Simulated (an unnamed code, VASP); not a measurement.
## Hf2Ge3: VASP beside the unnamed code

INCAR

```
SYSTEM = Hf2Ge3
PREC = Accurate ; ENCUT = 600
EDIFF = 1E-7 ; ISMEAR = 0
SIGMA = 0.1 ; LREAL = .FALSE.
LASPH = .TRUE. ; NELM = 60
ALGO = Normal ; ISIF = 3
LWAVE = .FALSE. ; LCHARG = .FALSE.
GGA = PE ; IBRION = 2
NSW = 90 ; EDIFFG = -0.04
```

Contents of KPOINTS:

```
Automatic mesh
0
G
  6 6 4
  0 0 0
```

The input POSCAR:

```
Hf2Ge3
1.0
    4.0294786200      0.0000000000      0.0000000000
   -2.0147393100      3.4896308400      0.0000000000
    0.0000000000      0.0000000000      6.3065522700
Hf Ge
2 3
Direct
    0.3333333300      0.6666666700      0.2500000000
    0.6666666700      0.3333333300      0.7500000000
    0.2499999900      0.2499999900      0.0000000000
    0.7500000100      0.0000000000      0.0000000000
    0.0000000000      0.7500000100      0.0000000000
```

Input for the unnamed code:

```yaml
crystal:
  lattice:
    - [4.02947862, 0.0, 0.0]
    - [-2.01473931, 3.48963084, 0.0]
    - [0.0, 0.0, 6.30655227]
  atoms:
    - { symbol: Hf, position: [0.33333333, 0.66666667, 0.25] }
    - { symbol: Hf, position: [0.66666667, 0.33333333, 0.75] }
    - { symbol: Ge, position: [0.24999999, 0.24999999, 0.0] }
    - { symbol: Ge, position: [0.75000001, 0.0, 0.0] }
    - { symbol: Ge, position: [0.0, 0.75000001, 0.0] }
basis:
  ecutwfc: 420
kpoints:
  mp_grid: { grid: [6, 6, 4] }
hamiltonian:
  xc: pbe
scf:
  occupations: { method: gaussian, width: 0.1 }
  lower_state_search: "off"
output:
  forces: true
  stress: true
  eigenvalues: true
relax:
  adjacent_minimum: "off"
  f_tol: 0.04
  max_steps: 70
  cell: { stress_tol: 0.4 }
```

Change from the starting cell: species swapped into the Nd2O3 type (P321, No. 150).

Alike in both runs: task relaxation of cell and atoms; functional PBE; k mesh 6 × 6 × 4; occupations gaussian, width 0.1 eV; no spin polarisation.

|  | VASP | unnamed code |
| --- | --- | --- |
| version | VASP 6.6.1 | unnamed code |
| potentials or method | VASP PAW PBE potentials, release 64 (Hf_pv, Ge_d), cutoff 600 eV | scalar-relativistic, plane waves, PAW |
| valence electrons in the cell | 62 | 94 |

VASP gave:

```
gap on the k mesh at the Fermi level, each at its own relaxed structure (eV) : none
relaxed volume (Å³/atom)                                                     : 25.10
relaxed length of the cell vector where the two differ most (Å)              : 4.304
```

Q: Which values does the unnamed code return?

A: gap on the k mesh at the Fermi level, each at its own relaxed structure (eV): none; relaxed volume (Å³/atom): 25.14; relaxed length of the cell vector where the two differ most (Å): 4.309.

A gap of «none» marks a metal or a gap that the smearing closes. VASP's potentials hold 62 valence electrons a cell and the unnamed code's 94, so a difference there can come from the potentials and not from the codes.

Neither program's run includes spin-orbit coupling. Noted on VASP's run: the volume moved by over 15 %.

Cost of the runs:

|  | VASP | unnamed code |
| --- | --- | --- |
| wall time | not given | 8.3 min |
| run on | 1 core | 1 thread |
| processor | Intel Xeon 6975P-C (Granite Rapids) | Intel Xeon at 2.7 GHz |
| launch command | `mpirun -np 1 vasp_std > vasp.out` | `dft run input.yaml --threads 1 --pin off --max-ram 2560MiB --backend cpu --events-out ev --progress --plain --runs-dir out` |

Each time is that of a single run on a shared host, so it is rough. The unnamed code's time covers its whole relaxation, of 25 steps. The unnamed code was a development build. These times show the scale of the cost.
